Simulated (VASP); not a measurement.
Wanted: the native input for a VASP 6.6.1 run.

* Task: single point
* Functional: LDA
* Potentials or basis: VASP PAW LDA potentials, release 64 (Ga_d, As)
* Cutoff: 400 eV
* k mesh: 13 × 13 × 13
* Occupations: fermi-dirac, width 0.08 eV
* Spin: no spin polarisation
* Dipole correction: no
* k mesh for the DOS: 20 × 20 × 20
* Occupations for the DOS: tetrahedron
* Further INCAR settings: ALGO = Normal; EDIFF = 1e-06

Crystal: GaAs (zincblende type).

```
Ga As
1.0
     0.00000    2.60090    2.60090
     2.60090    0.00000    2.60090
     2.60090    2.60090    0.00000
Ga As
1 1
Direct
  0.00000 0.00000 0.00000
  0.25000 0.25000 0.25000
```

One way to write it, as run:

POSCAR

```
GaAs
1.0
    0.0000000000      2.6009003889      2.6009003889
    2.6009003889      0.0000000000      2.6009003889
    2.6009003889      2.6009003889      0.0000000000
Ga As
1 1
Direct
    0.0000000000      0.0000000000      0.0000000000
    0.2500000000      0.2500000000      0.2500000000
```

INCAR.step1

```
PREC = Accurate
ENCUT = 400
EDIFF = 1E-6
ISMEAR = -1
SIGMA = 0.08
LREAL = F
LASPH = T
NELM = 120
ALGO = Normal
ISIF = 2
LWAVE = F
LCHARG = T
NBANDS = 16
GGA_COMPAT = F
NEDOS = 2001
LORBIT = 11
```

KPOINTS.step1

```
Automatic mesh
0
Gamma
  13 13 13
```

INCAR.step2

```
PREC = Accurate
ENCUT = 400
EDIFF = 1E-6
ISMEAR = -5
SIGMA = 0.08
LREAL = F
LASPH = T
NELM = 120
ALGO = Normal
ISIF = 2
LWAVE = F
LCHARG = F
LORBIT = 11
NEDOS = 1001
ICHARG = 11
GGA_COMPAT = F
```

KPOINTS.step2

```
Automatic mesh
0
Gamma
  20 20 20
```

Potentials or basis: VASP PAW LDA potentials, release 64 (Ga_d, As).

Launch:

```sh
$ cat potpaw_LDA.64/Ga_d/POTCAR potpaw_LDA.64/As/POTCAR > POTCAR
$ cp INCAR.step1 INCAR
$ cp KPOINTS.step1 KPOINTS
$ mpirun -np 1 vasp_std > vasp.out
$ cp INCAR.step2 INCAR
$ cp KPOINTS.step2 KPOINTS
$ mpirun -np 1 vasp_std > vasp.out
```

Results of the run:

- Valence electrons inside the program's atomic spheres: Ga 12.07; As 3.07

Run time: 41 s on 1 thread of Intel Xeon 8481C, on a shared host, peak memory 0.2 GiB.
